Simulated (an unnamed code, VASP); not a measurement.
**Mo: VASP beside the unnamed code**

File INCAR:

```
SYSTEM = Mo
PREC = Accurate
ENCUT = 500
EDIFF = 1E-7
ISMEAR = 1
SIGMA = 0.1
LREAL = .False.
LASPH = .True.
NELM = 120
ALGO = Normal
ISIF = 3
LWAVE = .False.
LCHARG = .False.
GGA = PE
IVDW = 12
IBRION = 2
NSW = 80
EDIFFG = -0.01
GGA_COMPAT = .False.
NELMIN = 4
```

The input KPOINTS:

```
Automatic mesh
0
Gamma
  15 15 15
  0 0 0
```

File POSCAR:

```
Mo
1.0
   -1.5734150000      1.5734150000      1.5734150000
    1.5734150000     -1.5734150000      1.5734150000
    1.5734150000      1.5734150000     -1.5734150000
Mo
1
Direct
    0.0000000000      0.0000000000      0.0000000000
```

Input for the unnamed code:

```yaml
crystal:
  lattice:
    - [-1.573415, 1.573415, 1.573415]
    - [1.573415, -1.573415, 1.573415]
    - [1.573415, 1.573415, -1.573415]
  atoms:
    - { symbol: Mo, position: [0.0, 0.0, 0.0] }
basis:
  ecutwfc: 450.0
kpoints:
  mp_grid:
    grid: [15, 15, 15]
hamiltonian:
  xc: pbe
  dispersion: d3bj
scf:
  occupations:
    method: methfessel_paxton
relax:
  cell: {}
```

Alike in both runs: task relaxation of cell and atoms; functional PBE; dispersion D3(BJ); k mesh 15 × 15 × 15; no spin polarisation.

|  | VASP | unnamed code |
| --- | --- | --- |
| version | VASP 6.6.1 | unnamed code |
| potentials or method | VASP PAW PBE potentials, release 64 (Mo_sv), cutoff 500 eV | plane waves, PAW |
| occupations | methfessel-paxton of order 1, width 0.1 eV | methfessel-paxton of order 1 |
| valence electrons in the cell | 14 | 14 |

The unnamed code gave:

```
relaxed volume (Å³/atom)                                                      : 15.36
relaxed length of the cell vector where the two differ most in proportion (Å) : 2.712
```

Question: Which values does VASP return?

Answer: Relaxed volume (Å³/atom): 15.39; relaxed length of the cell vector where the two differ most in proportion (Å): 2.714.
